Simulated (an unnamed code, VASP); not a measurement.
# Two plane-wave programs on Al

```xyz
4
Lattice="-1.6175 1.6175 -1.6175 -1.6175 -1.6175 1.6175 -1.2940 5.8229 7.1168" Properties=species:S:1:pos:R:3 pbc="T T T"
Al    0.0000    5.6611    5.6611
Al   -1.6175    0.8087    0.8087
Al    0.0000    2.4262    2.4262
Al   -1.6175    4.0437    4.0437
```

Alike in both runs: task single point; functional PBE; k mesh 16 × 16 × 5; occupations gaussian, width 0.15 eV; no spin polarisation.

```csv
,VASP,unnamed code
version,VASP 6.6.1,unnamed code
potentials or method,"VASP PAW PBE potentials, release 64 (Al)","scalar-relativistic, plane waves, PAW"
plane-wave cutoff (eV),520,420
valence electrons in the cell,12,12
```

|  | VASP | unnamed code | unnamed code less VASP |
| --- | --- | --- | --- |
| gap on the k mesh at the Fermi level (eV) | none | none | - |
| pressure (GPa) | 1.6 | 1.6 | 0.00 |
| traceless stress, the component that is largest in VASP (GPa) | 3.91 | 3.91 | +0.001 |
| rms of the force components (eV/Å) | 0.397 | 0.397 | -0.0002 |

Atom by atom the forces differ by 0.000 eV/Å (rms over components). A gap of «none» marks a metal or a gap that the smearing closes.

Cost of the runs:

|  | VASP | unnamed code |
| --- | --- | --- |
| wall time | not given | 26 s |
| run on | 1 core | 2 threads |
| processor | Intel Xeon 8259CL | Arm Neoverse N1 |
| launch command | `mpirun -np 1 vasp_std > vasp.out` | `dft run input.yaml --threads 2 --pin off --max-ram 4096MiB --backend cpu --events-out ev --progress --plain --runs-dir out` |

Each time is that of a single run on a shared host, so it is rough. A run may also have computed things that aren't shown. The unnamed code was a development build. These times show the scale of the cost.
